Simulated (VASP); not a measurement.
A run of VASP 6.6.1 is set up as follows.

Contents of INCAR:

```
PREC = Accurate ; ENCUT = 520
EDIFF = 1E-7 ; ISMEAR = 0
SIGMA = 0.15 ; LREAL = False
LASPH = True ; NELM = 100
ALGO = Fast ; ISIF = 2
LWAVE = False ; LCHARG = False
GGA = PS ; NBANDS = 12
```

File KPOINTS:

```
Automatic mesh
0
Gamma
  20 20 20
```

The input POSCAR:

```
Zn
1.0
   -1.4688715212      1.5300745013      1.5453752463
    1.4688715212     -1.5300745013      1.5453752463
    1.4688715212      1.5300745013     -1.5453752463
Zn
1
Direct
    0.0000000000      0.0000000000      0.0000000000
```

Potentials or basis: VASP PAW PBE potentials, release 64 (Zn).

Command:

```bash
$ cat potpaw_PBE.64/Zn/POTCAR > POTCAR
$ mpirun -np 1 vasp_std > vasp.out
```

Q: Predict the band gap on the k mesh.

A: Zero (bands 6 and 7 overlap by 4.81 eV).

Q: What does it give for the pressure?

A: 3.1 GPa.

Stress tensor (GPa, compression positive):
```
1.40 0.00 0.00
0.00 3.75 0.00
0.00 0.00 4.13
```

Caveat: the cell differs from its parent crystal (normal strain along x -0.0400, normal strain along z +0.0100); the cell stands under pressure; the PAW data sets were made with another functional, which shifts forces and pressure a little.

Time and hardware: the PBEsol single point behind this needed 2.1 min of wall time on one MPI rank of Intel Xeon Platinum 8259CL (Skylake/Cascade Lake). The host was shared with other jobs, which can slow a run.
